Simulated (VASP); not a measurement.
Input of a VASP 6.6.1 run:

INCAR

```
ALGO = Normal
EDIFF = 1E-6
ENCUT = 600
GGA = PE
GGA_COMPAT = F
ISIF = 2
ISMEAR = 0
LASPH = T
LCHARG = F
LREAL = F
LWAVE = F
NBANDS = 16
NELM = 120
PREC = Accurate
SIGMA = 0.01
```

KPOINTS

```
k-points
0
Gamma
  4 4 2
```

POSCAR

```
Mg2SO
1.0
    3.6748652521      0.0000000000      0.0000000000
    0.0000000000      3.6748652521      0.0000000000
    0.0000000000      0.0000000000      4.8839684028
O Mg S
1 2 1
Direct
    0.0000000000      0.0000000000      0.0000000000
    0.0000000000      0.5000000000      0.8113170196
    0.5000000000      0.0000000000      0.1886829804
    0.5000000000      0.5000000000      0.5000000000
```

Potentials or basis: VASP PAW PBE potentials, release 64 (O, Mg, S).

Launch:

```bash
$ cat potpaw_PBE.64/O/POTCAR potpaw_PBE.64/Mg/POTCAR potpaw_PBE.64/S/POTCAR > POTCAR
$ mpirun -np 1 vasp_std > vasp.out
```

Q: What does it give for the band gap on the k mesh?

A: 1.58 eV (least direct gap 1.74 eV).

Q: What does it give for the pressure?

A: 1.8 GPa.

Q: Estimate the largest force.

A: 0.065 eV/Å.

Forces on the atoms (eV/Å):
```
O    0.000  0.000  0.000
Mg   0.000  0.000 -0.065
Mg   0.000  0.000  0.065
S    0.000  0.000  0.000
```

Caveat: the k points lie up to 0.64 Å⁻¹ apart. A k mesh can miss the band edges.

Run time: the PBE single point behind this (4 atoms in its input) took 17 s of wall time on one MPI rank of Intel Xeon Platinum 8488C (Sapphire Rapids). The host was shared with other jobs.
